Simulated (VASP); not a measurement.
# Mg16O15 (a cell with a defect) (vacancy hop of O) in VASP: notebook

Mg16O15 (a cell with a defect) (vacancy hop of O) is run at these levels: PBE; tasks: single point.

Program: VASP 6.6.1. These are calculated values, not measurements. Logs are shortened: lines on timing, memory, paths and dates and some standing lists are left out, and cuts for length are marked.

## (1) The cell of the first run

The cell holds a defect, 31 atoms: a = 7.369 Å, b = 7.369 Å, c = 7.369 Å, α = 109.47°, β = 109.47°, γ = 109.47°.

## (2) Single point, PBE

Contents of INCAR:

```
SYSTEM = Mg16O15
ALGO     = Normal         ! electronic algorithm
EDIFF    = 1E-6           ! SCF threshold, eV
ENCUT    = 520            ! plane-wave cutoff, eV
GGA      = PE             ! functional
GGA_COMPAT= .FALSE.      
ISIF     = 2              ! what is computed and relaxed
ISMEAR   = -1             ! smearing method
LASPH    = .TRUE.         ! aspherical terms in the spheres
LCHARG   = .TRUE.         ! write CHGCAR
LELF     = .TRUE.         ! ELF
LREAL    = Auto         
LVHAR    = .TRUE.       
LWAVE    = .FALSE.        ! write WAVECAR
NBANDS   = 82             ! bands
NELM     = 120            ! most SCF steps
PREC     = Accurate       ! precision mode
SIGMA    = 0.01           ! smearing width, eV
```

Contents of KPOINTS:

```
k-points
0
G
  1 1 1
  0 0 0
```

Contents of POSCAR:

```
Mg16O15
1.0
   -4.2543812300      4.2543812300      4.2543812300
    4.2543812300     -4.2543812300      4.2543812300
    4.2543812300      4.2543812300     -4.2543812300
Mg O
16 15
Direct
   -0.0000349179      0.0003193328      0.0000823265
    0.0001036353      0.2504857462      0.7502489518
    0.0000414896      0.5003434612      0.5001307079
    0.0000800739      0.7503927684      0.2501227239
    0.2501299966      0.0004528298      0.7502699214
    0.2463325213      0.2465404439      0.5002035307
    0.2460794842      0.5002769241      0.2461556472
    0.2501471608      0.7504221004      0.0002881979
    0.5001238481      0.0003942286      0.5002920608
    0.4999957580      0.2466077851      0.2464500036
    0.5001734792      0.5003557369      0.0001720153
    0.4999703058      0.7543670848      0.7542734513
    0.7501678273      0.0004802718      0.2502273240
    0.7500667278      0.2503285006      0.0002465462
    0.7539245345      0.5002441513      0.7540713630
    0.7542476411      0.7544361147      0.5000716402
    0.0001140684      0.0004061962      0.5000935885
    0.0005558863      0.2506038405      0.2503418636
   -0.0000623138      0.5002866727      0.0001045134
   -0.0006150977      0.7500741675      0.7498160272
    0.2502676024      0.0008598533      0.2503870605
    0.2502946791      0.2506417748      0.0007587348
    0.2502740546      0.5003118285      0.7497737551
    0.2503025900      0.7499449042      0.5001309168
    0.5000278534      0.0003988957      0.0002445421
    0.5001067837      0.2505092269      0.7499404120
    0.5001484963      0.7500020018      0.2505711412
    0.7497291392     -0.0004369914      0.7498375752
    0.7497267558      0.2505834968      0.5001867231
    0.7496551482      0.5003516015      0.2504502989
    0.7495872788      0.7500050777     -0.0005179197
```

Potentials or basis: VASP PAW PBE potentials, release 64 (Mg, O).

Run with:

```
> cat potpaw_PBE.64/Mg/POTCAR potpaw_PBE.64/O/POTCAR > POTCAR
> mpirun -np 1 vasp_gam > vasp.out
```

OUTCAR:

```text
SYSTEM = Mg16O15
   EDIFF = 1E-6
   ENCUT = 520
   GGA = PE
   ISIF = 2
   ISMEAR = -1
   LASPH = .TRUE.
   LREAL = Auto
   NELM = 120
   PREC = Accurate

 ion  position               nearest neighbor table
   1  1.000  0.000  0.000-  28 2.13  20 2.13  18 2.13  22 2.13  21 2.13  31 2.13  14 3.01  13 3.01
                             4 3.01   5 3.01   7 3.01   2 3.01  12 3.01  16 3.01  10 3.01   8 3.01
   2  0.000  0.250  0.750-  19 2.13  17 2.13  23 2.13  29 2.13  22 2.13  28 2.13   7 2.98  15 2.98
                            16 2.98   6 2.99   8 3.01   3 3.01   9 3.01   1 3.01  13 3.01  14 3.01
   3  0.000  0.500  0.500-  24 2.13  23 2.13  18 2.13  20 2.13  30 2.13  29 2.13  13 3.01  14 3.01
                            16 3.01  12 3.01   2 3.01   7 3.01   4 3.01  10 3.01  15 3.01   5 3.01
   4  0.000  0.750  0.250-  17 2.13  19 2.13  21 2.13  24 2.13  31 2.13  30 2.13  16 2.98  15 2.98
                             7 2.99   6 2.99   8 3.01  11 3.01   1 3.01  13 3.01   9 3.01   3 3.01
   5  0.250  0.000  0.750-  25 2.13  17 2.13  26 2.13  22 2.13  20 2.13  24 2.13  16 2.98  12 2.98
                             6 2.99  10 2.99  11 3.01  14 3.01   9 3.01   1 3.01   8 3.01   2 3.01
   6  0.246  0.247  0.500-  17 2.09  23 2.12  21 2.13  26 2.13  18 2.13   4 2.99   5 2.99  13 2.99
                             2 2.99   9 3.01  11 3.01   3 3.01   1 3.01  10 3.05  15 3.05   7 3.06
   7  0.246  0.500  0.246-  19 2.09  22 2.12  18 2.12  27 2.12  24 2.13   2 2.98  14 2.98   8 2.98
                             4 2.99   1 3.01   3 3.01  11 3.01   9 3.01  10 3.05   6 3.06  12 3.06
   8  0.250  0.750  0.000-  25 2.13  19 2.13  21 2.13  27 2.13  23 2.13  20 2.13  12 2.98   7 2.98
                            10 2.99  15 2.99   4 3.01   2 3.01   9 3.01  13 3.01   5 3.01   1 3.01
   9  0.500  0.000  0.500-  26 2.13  29 2.13  28 2.13  24 2.13  27 2.13  21 2.13  15 3.01  14 3.01
[... 16 lines left out ...]
  18  0.001  0.251  0.250-   7 2.12   6 2.13   1 2.13   3 2.13  14 2.13  13 2.13
  19  1.000  0.500  0.000-  15 2.09   7 2.09   2 2.13  14 2.13   4 2.13   8 2.13
  20  0.999  0.750  0.750-  16 2.12  15 2.13   1 2.13   3 2.13   5 2.13   8 2.13
  21  0.250  0.001  0.250-  10 2.12   6 2.13   1 2.13   9 2.13   4 2.13   8 2.13
  22  0.250  0.251  0.001-   7 2.12  10 2.13   1 2.13  11 2.13   5 2.13   2 2.13
  23  0.250  0.500  0.750-  12 2.12   6 2.12   3 2.13  11 2.13   2 2.13   8 2.13
  24  0.250  0.750  0.500-  12 2.12   7 2.13   3 2.13   9 2.13   4 2.13   5 2.13
  25  0.500  0.000  0.000-  12 2.09  10 2.10   8 2.13   5 2.13  14 2.13  13 2.13
  26  0.500  0.251  0.750-  15 2.13   6 2.13   9 2.13  11 2.13   5 2.13  14 2.13
  27  0.500  0.750  0.251-  16 2.12   7 2.12  11 2.13   9 2.13   8 2.13  13 2.13
  28  0.750  1.000  0.750-  12 2.12  16 2.13   1 2.13   9 2.13  14 2.13   2 2.13
  29  0.750  0.251  0.500-  15 2.12  10 2.13   9 2.13   3 2.13  13 2.13   2 2.13
  30  0.750  0.500  0.250-  16 2.12  10 2.12  11 2.13   3 2.13  14 2.13   4 2.13
  31  0.750  0.750  0.999-  12 2.12  15 2.13  11 2.13   1 2.13  13 2.13   4 2.13

  LATTYP: Found a body centered cubic cell.
 ALAT       =     8.5087624600

  Lattice vectors:

 A1 = (  -4.2543812300,   4.2543812300,   4.2543812300)
 A2 = (   4.2543812300,  -4.2543812300,   4.2543812300)
 A3 = (   4.2543812300,   4.2543812300,  -4.2543812300)

Analysis of symmetry for initial positions (statically):
=====================================================================
 Subroutine PRICEL returns:
 Original cell was already a primitive cell.

 Routine SETGRP: Setting up the symmetry group for a
 body centered cubic supercell.

 Subroutine GETGRP returns: Found  1 space group operations
 (whereof  1 operations were pure point group operations)
 out of a pool of 48 trial point group operations.

The static configuration has the point symmetry C_1 .

Analysis of symmetry for dynamics (positions and initial velocities):
=====================================================================
 Subroutine PRICEL returns:
 Original cell was already a primitive cell.

 Routine SETGRP: Setting up the symmetry group for a
 body centered cubic supercell.

 Subroutine GETGRP returns: Found  1 space group operations
 (whereof  1 operations were pure point group operations)
 out of a pool of 48 trial point group operations.

The dynamic configuration has the point symmetry C_1 .

 Subroutine INISYM returns: Found  1 space group operations
 (whereof  1 operations are pure point group operations),
 and found     1 'primitive' translations

----------------------------------------------------------------------------------------

                                     Primitive cell

  volume of cell :     308.0131

  direct lattice vectors                    reciprocal lattice vectors
    -4.254381230  4.254381230  4.254381230     0.000000000  0.117525904  0.117525904
     4.254381230 -4.254381230  4.254381230     0.117525904  0.000000000  0.117525904
[... 77 lines left out ...]
 Grid dimensions read from file:
 generate k-points for:    1    1    1

 Generating k-lattice:

  Cartesian coordinates                     Fractional coordinates (reciprocal lattice)
     0.000000000  0.117525904  0.117525904     1.000000000  0.000000000  0.000000000
     0.117525904  0.000000000  0.117525904     0.000000000  1.000000000  0.000000000
     0.117525904  0.117525904  0.000000000     0.000000000  0.000000000  1.000000000

  Length of vectors
     0.166206727  0.166206727  0.166206727

  Shift w.r.t. Gamma in fractional coordinates (k-lattice)
     0.000000000  0.000000000  0.000000000

 Subroutine IBZKPT returns following result:
 ===========================================

 Found      1 irreducible k-points:

 Following reciprocal coordinates:
            Coordinates               Weight
  0.000000  0.000000  0.000000      1.000000
   k-points           NKPTS =      1   k-points in BZ     NKDIM =      1   number of bands    NBANDS=     82
   number of dos      NEDOS =    301   number of ions     NIONS =     31
   total plane-waves  NPLWV = 175616
   dimension x,y,z NGX =    56 NGY =   56 NGZ =   56
   dimension x,y,z NGXF=   112 NGYF=  112 NGZF=  112
   ions per type =              16  15
   NGX,Y,Z   is equivalent  to a cutoff of  12.63, 12.63, 12.63 a.u.
   NGXF,Y,Z  is equivalent  to a cutoff of  25.27, 25.27, 25.27 a.u.
 SYSTEM =  Mg16O15
   PREC   = accura    normal or accurate (medium, high low for compatibility)
   ISTART =      0    job   : 0-new  1-cont  2-samecut
   ICHARG =      2    charge: 1-file 2-atom 10-const
   ISPIN  =      1    spin polarized calculation?
   LNONCOLLINEAR =      F non collinear calculations
   LSORBIT =      F    spin-orbit coupling
   LASPH  =      T    aspherical Exc in radial PAW
   ENCUT  =  520.0 eV  38.22 Ry    6.18 a.u.  13.70 13.70 13.70*2*pi/ulx,y,z
   NELM   =    120;   NELMIN=  2; NELMDL= -5     # of ELM steps
   EDIFF  = 0.1E-05   stopping-criterion for ELM
   LREAL  =      T    real-space projection
   EDIFFG = 0.1E-04   stopping-criterion for IOM
   NSW    =      0    number of steps for IOM
   IBRION =     -1    ionic relax: 0-MD 1-quasi-New 2-CG
   NFREE  =      0    steps in history (QN), initial steepest desc. (CG)
   ISIF   =      2    stress and relaxation
   ISYM   =      2    0-nonsym 1-usesym 2-fastsym
   POTIM  = 0.5000    time-step for ionic-motion
   TEBEG  =    0.0;   TEEND  =   0.0 temperature during run
   PSTRESS=    0.0 pullay stress
   NELECT =     122.0000    total number of electrons
   NUPDOWN=      -1.0000    fix difference up-down
   EMIN   =  10.00;   EMAX   =-10.00  energy-range for DOS
   EFERMI =   0.00;   METHOD = LEGACY
   ISMEAR =    -1;   SIGMA  =   0.01  broadening in eV -4-tet -1-fermi 0-gaus
   EFERMI_NEDOS =   21; number of points for ismear=-14 and -15
   IALGO  =     38    algorithm
   IMIX   =      4    mixing-type and parameters
     AMIX     =   0.40;   BMIX     =  1.00
     AMIX_MAG =   1.60;   BMIX_MAG =  1.00
  volume/ion in A,a.u.               =       9.94        67.05
  Fermi-wavevector in a.u.,A,eV,Ry     =   1.202278  2.271977 19.666858  1.445473
  Thomas-Fermi vector in A             =   2.338064
   LORBIT       =      0    0 simple, 1 ext, 2 COOP (PROOUT), +10 PAW based schemes
   GGA     = PE    functional components
   LHFCALC =     F    Hartree Fock is set to
   AEXX    =    0.0000 exact exchange contribution
   IVDW    =     0    specifies the selected vdW correction
   LEPSILON=     F    determine dielectric tensor
   LRPA    =     F    only Hartree local field effects (RPA)
 non-spin polarized calculation
  energy-cutoff  :      520.00
  volume of cell :      308.01
 maximum number of plane-waves:      4196
 NGX is ok and might be reduce to    54
   NGX = 27   NGY = 27   NGZ = 27

 number of electron     122.0000054 magnetization

 Free energy of the ion-electron system (eV)
  ---------------------------------------------------
  ext. energy  EPLUGINS =         0.00000000
  ---------------------------------------------------
  free energy    TOTEN  =      -179.25257829 eV

  energy without entropy =     -179.25257829  energy(sigma->0) =     -179.25257829

 E-fermi :   5.0098     XC(G=0): -10.8240

 val. band max:        4.7704772134   @ k =   0.0000   0.0000   0.0000
 cond. band min:       8.3463944646   @ k =   0.0000   0.0000   0.0000
 fundamental gap:      3.5759172512
 Fermi energy:         5.0097529753

 k-point     1 :       0.0000    0.0000    0.0000
  band No.  band energies     occupation
      1     -14.2634      2.00000
      2     -13.2432      2.00000
      3     -13.2416      2.00000
      4     -13.1685      2.00000
      5     -13.1669      2.00000
      6     -13.1667      2.00000
[... 65 lines left out ...]
     72      11.9662      0.00000
     73      11.9674      0.00000
 [bands above 73 left out]

------------------------ aborting loop because EDIFF is reached ----------------------------------------

  FORCE on cell =-STRESS in cart. coord.  units (eV):
  Direction    XX          YY          ZZ          XY          YZ          ZX
  --------------------------------------------------------------------------------------
  -------------------------------------------------------------------------------------
  Total        2.0703239      2.0752207      2.0766750     -0.0011709     -0.0018046      0.0019185
  in kB       10.7691063     10.7945782     10.8021427     -0.0060904     -0.0093869      0.0099796
  external PRESSURE =      10.7886091 kB  Pullay stress =       0.0000000 kB

 VOLUME and BASIS-vectors are now :
 -----------------------------------------------------------------------------
  energy-cutoff  :      520.00
  volume of cell :      308.01
      direct lattice vectors                 reciprocal lattice vectors
    -4.254381230  4.254381230  4.254381230     0.000000000  0.117525904  0.117525904
     4.254381230 -4.254381230  4.254381230     0.117525904  0.000000000  0.117525904
     4.254381230  4.254381230 -4.254381230     0.117525904  0.117525904  0.000000000

 POSITION                                       TOTAL-FORCE (eV/Angst)
 -----------------------------------------------------------------------------------
     -4.25252      4.25322      4.25524        -0.002368      0.000099     -0.001458
      4.25707      2.12662     -2.12574        -0.006768     -0.000165     -0.003599
      4.25622     -0.00073      0.00108         0.003883     -0.000154      0.000196
      4.25623     -2.12800      2.12868         0.001540      0.001555     -0.001368
      2.12971      4.25416     -2.12586        -0.001988     -0.002467     -0.004652
      2.12894      2.12717     -0.03119         0.002063     -0.006265     -0.026580
[... 23 lines left out ...]
      0.00488      2.12614      4.25249        -0.005391      0.006325      0.004519
      4.25396      4.25040      2.12766        -0.003584      0.009066      0.001112
 -----------------------------------------------------------------------------------
    total drift:                               -0.034434      0.010914     -0.015342

  FREE ENERGIE OF THE ION-ELECTRON SYSTEM (eV)
  ---------------------------------------------------
  free  energy   TOTEN  =      -179.2525782922 eV

  energy  without entropy=     -179.2525782922  energy(sigma->0) =     -179.25257829
```

Wall time 91 s (1 thread of Intel Xeon 6975P-C, shared host); peak memory 0.4 GiB.

What came out:

- Free energy: -179.2526 eV
- Pressure: 1.1 GPa
- Largest force: 0.030 eV/Å
- Band gap on the k mesh: 3.58 eV

Forces in eV/Å, atoms in the order of the input:
```
Mg  -0.002  0.000 -0.001
Mg  -0.007  0.000 -0.004
Mg   0.004  0.000  0.000
Mg   0.002  0.002 -0.001
Mg  -0.002 -0.002 -0.005
Mg   0.002 -0.006 -0.027
Mg   0.007 -0.015  0.003
Mg   0.000 -0.005 -0.001
Mg  -0.008  0.001 -0.004
Mg  -0.030  0.001  0.001
Mg   0.007 -0.004 -0.005
Mg   0.006 -0.004  0.008
Mg   0.001 -0.002 -0.006
Mg   0.000 -0.002  0.000
Mg   0.005  0.015  0.009
Mg   0.012 -0.001  0.003
O    0.002  0.004  0.000
O    0.001  0.006 -0.001
O    0.000  0.005  0.005
O   -0.006  0.007 -0.001
O    0.002  0.005  0.001
O   -0.002 -0.001  0.003
O    0.003  0.008 -0.001
O    0.003 -0.002  0.003
O   -0.001  0.001 -0.001
O    0.003 -0.007  0.004
O   -0.001 -0.011  0.002
O    0.007 -0.006  0.007
O    0.001 -0.001  0.003
O   -0.005  0.006  0.005
O   -0.004  0.009  0.001
```

Caveat: the k points lie up to 1.04 Å⁻¹ apart.

## (3) Single point, PBE

Contents of INCAR:

```
PREC = Accurate ; ENCUT = 520
EDIFF = 1E-6 ; ISMEAR = -1
SIGMA = 0.01 ; LREAL = Auto
LASPH = T ; NELM = 120
ALGO = Normal ; ISIF = 2
LWAVE = F ; LCHARG = F
GGA = PE ; NBANDS = 82
GGA_COMPAT = F
```

Contents of KPOINTS:

```
Automatic mesh
0
Gamma
  1 1 1
```

Contents of POSCAR:

```
Mg16O15
1.0
   -4.2543812300      4.2543812300      4.2543812300
    4.2543812300     -4.2543812300      4.2543812300
    4.2543812300      4.2543812300     -4.2543812300
Mg O
16 15
Direct
    0.0002207029     -0.0037112945     -0.0037109963
    0.0002878123      0.2502593104      0.7501969258
    0.0002664657      0.5041913239      0.5040973148
    0.0002674494      0.7502519614      0.2501721392
    0.2503274541      0.0002339543      0.7501965157
    0.2543017226      0.2502897157      0.5042180959
    0.2544461042      0.5043865115      0.2502638703
    0.2503915877      0.7503052392      0.0001970691
    0.5003693033      0.0003089006      0.5002463855
    0.5003246870      0.2503226057      0.2502394919
    0.5003498379      0.5002220261      0.0002057225
    0.5003168890      0.7502223509      0.7501699981
    0.7464588068     -0.0036788373      0.2501319378
    0.7464285584      0.2502547999     -0.0037001684
    0.7503968101      0.5002788604      0.7502417975
    0.7503931929      0.7503601570      0.5002206136
    0.0004320187      0.0005866889      0.4999567335
    0.4996907546      0.4999515861      0.4999015958
    0.0003632100      0.4999610246      0.0005227342
    0.0002605277      0.7502826305      0.7502023306
    0.2499562929      0.0005342016      0.2501948472
    0.2499740669      0.2502684764      0.0004937947
    0.2498885370      0.4998576238      0.7494993075
    0.2499269295      0.7495394538      0.4997992585
    0.5007536149      0.0004702360      0.0003692536
    0.5003628005      0.2502303772      0.7502526219
    0.5004074192      0.7503253309      0.2502193725
    0.7505983764      0.0005375218      0.7507746319
    0.7506274274      0.2502451431      0.4999130317
    0.7506605247      0.4999915033      0.2502386241
    0.7505718687      0.7507573390      0.0004694873
```

Potentials or basis: VASP PAW PBE potentials, release 64 (Mg, O).

Run with:

```
> cat potpaw_PBE.64/Mg/POTCAR potpaw_PBE.64/O/POTCAR > POTCAR
> mpirun -np 1 vasp_gam > vasp.out
```

Wall time 1.7 min (1 thread of Intel Xeon 6975P-C, shared host); peak memory 0.39 GiB.

Results (log left out):

```
Free energy            : -179.2527 eV
Pressure               : 1.1 GPa
Largest force          : 0.022 eV/Å
Band gap on the k mesh : 3.58 eV
```

Forces in eV/Å, atoms in the order of the input:
```
Mg  -0.019  0.003  0.009
Mg   0.000  0.004  0.003
Mg   0.017  0.004  0.002
Mg  -0.002  0.006  0.004
Mg   0.002 -0.001  0.000
Mg  -0.002  0.016  0.001
Mg  -0.002 -0.002  0.008
Mg   0.002 -0.002 -0.003
Mg  -0.001 -0.003 -0.001
Mg  -0.003 -0.001 -0.003
Mg   0.001 -0.003 -0.002
Mg   0.000 -0.003 -0.002
Mg   0.007  0.000 -0.020
Mg   0.001 -0.018  0.001
Mg  -0.001 -0.001  0.000
Mg   0.000  0.003 -0.002
O    0.000 -0.007 -0.005
O   -0.001  0.001  0.002
O    0.000 -0.003  0.000
O   -0.004  0.002 -0.001
O   -0.001  0.002  0.003
O   -0.001  0.003  0.002
O    0.003  0.006  0.005
O    0.004  0.003  0.005
O    0.000  0.008  0.003
O    0.000 -0.004  0.002
O   -0.001 -0.001 -0.002
O    0.000 -0.001 -0.003
O    0.000 -0.004 -0.001
O   -0.001 -0.004 -0.005
O    0.002 -0.003  0.000
```

Levels at points of the mesh, in eV from the valence-band top:
```csv
k point,band 57,band 58,band 59,band 60,band 61,band 62,band 63,band 64,band 65,band 66
"(0.00, 0.00, 0.00)",-2.58,-2.09,-2.09,-2.09,0.00,3.58,4.90,4.91,4.91,7.09
```

Caveat: the k points lie up to 1.04 Å⁻¹ apart.

(Continued in part 2 of 2.)
